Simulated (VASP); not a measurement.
Write the native input for VASP 6.6.1 that does the following.

```
Task                   : relaxation of cell and atoms
Functional             : r2SCAN
Potentials or basis    : VASP PAW PBE potentials, release 64 (Nb_sv, Sn_d)
Cutoff                 : 600 eV
k mesh                 : 12 × 12 × 12
Occupations            : gaussian, width 0.1 eV
Spin                   : no spin polarisation
Dipole correction      : no
Further INCAR settings : ALGO = Normal; EDIFF = 1e-06; IBRION = 2; EDIFFG = -0.01; NSW = 100; ISIF = 3
```

The system is Nb3Sn.

```
CELL_PARAMETERS angstrom
0.00000 3.34209 3.34209
3.34209 0.00000 3.34209
3.34209 3.34209 0.00000
ATOMIC_POSITIONS crystal
Nb 0.50000 0.50000 0.50000
Nb 0.25000 0.25000 0.25000
Nb 0.75000 0.75000 0.75000
Sn 0.00000 0.00000 0.00000
```

These files were run (other wordings do the same):

POSCAR

```
Nb3Sn
1.0
    0.0000000000      3.3420939955      3.3420939955
    3.3420939955      0.0000000000      3.3420939955
    3.3420939955      3.3420939955      0.0000000000
Nb Sn
3 1
Direct
    0.5000000000      0.5000000000      0.5000000000
    0.2500000000      0.2500000000      0.2500000000
    0.7500000000      0.7500000000      0.7500000000
    0.0000000000      0.0000000000      0.0000000000
```

INCAR.step1

```
PREC     = Accurate       # precision mode
ENCUT    = 600            # plane-wave cutoff, eV
ISMEAR   = 0              # smearing method
SIGMA    = 0.1            # smearing width, eV
LREAL    = F              # projectors in reciprocal space
LASPH    = T              # aspherical terms in the spheres
NELM     = 80             # most SCF steps
GGA      = PE             # functional
ALGO     = Normal         # electronic algorithm
EDIFF    = 1E-4           # SCF threshold, eV
LWAVE    = T              # write WAVECAR
LCHARG   = F              # write CHGCAR
```

INCAR.step2

```
PREC     = Accurate       # precision mode
ENCUT    = 600            # plane-wave cutoff, eV
EDIFF    = 1E-6           # SCF threshold, eV
ISMEAR   = 0              # smearing method
SIGMA    = 0.1            # smearing width, eV
LREAL    = F              # projectors in reciprocal space
LASPH    = T              # aspherical terms in the spheres
NELM     = 80             # most SCF steps
ALGO     = Normal         # electronic algorithm
ISIF     = 3              # what is computed and relaxed
LWAVE    = F              # write WAVECAR
LCHARG   = F              # write CHGCAR
METAGGA  = R2SCAN         # meta-GGA
LMIXTAU  = T            
IBRION   = 2              # ionic algorithm
NSW      = 100            # ionic steps
EDIFFG   = -0.01          # ionic threshold
ISTART   = 1
```

KPOINTS

```
Automatic mesh
0
Gamma
  12 12 12
```

Potentials or basis: VASP PAW PBE potentials, release 64 (Nb_sv, Sn_d).

Launch:

```console
$ cat potpaw_PBE.64/Nb_sv/POTCAR potpaw_PBE.64/Sn_d/POTCAR > POTCAR
$ cp INCAR.step1 INCAR
$ mpirun -np 1 vasp_std > vasp.out
$ cp INCAR.step2 INCAR
$ mpirun -np 1 vasp_std > vasp.out
```

Results of the run:

- Relaxed volume: 18.69 Å³/atom
- Relaxed cell: a = 4.728 Å, b = 4.728 Å, c = 4.728 Å, α = 60.00°, β = 60.00°, γ = 60.00°
- Space group after relaxing (to 0.1 Å): Fm-3m (No. 225)
- Energy gained by relaxing: 0.0 meV/atom
- Ionic steps: 3
- Pressure after relaxing: 0.0 GPa
- Band gap on the k mesh: zero (an odd number of electrons rules out a gap without spin polarisation)

Caveat: the PAW data sets were made with another functional, which shifts forces and pressure a little; spin-orbit coupling is left out, which moves the levels of the heavy elements.

Run time: 54 min on 1 thread of Oxide Virtual Turin-like Processor, with other jobs on the host, peak memory 0.36 GiB.
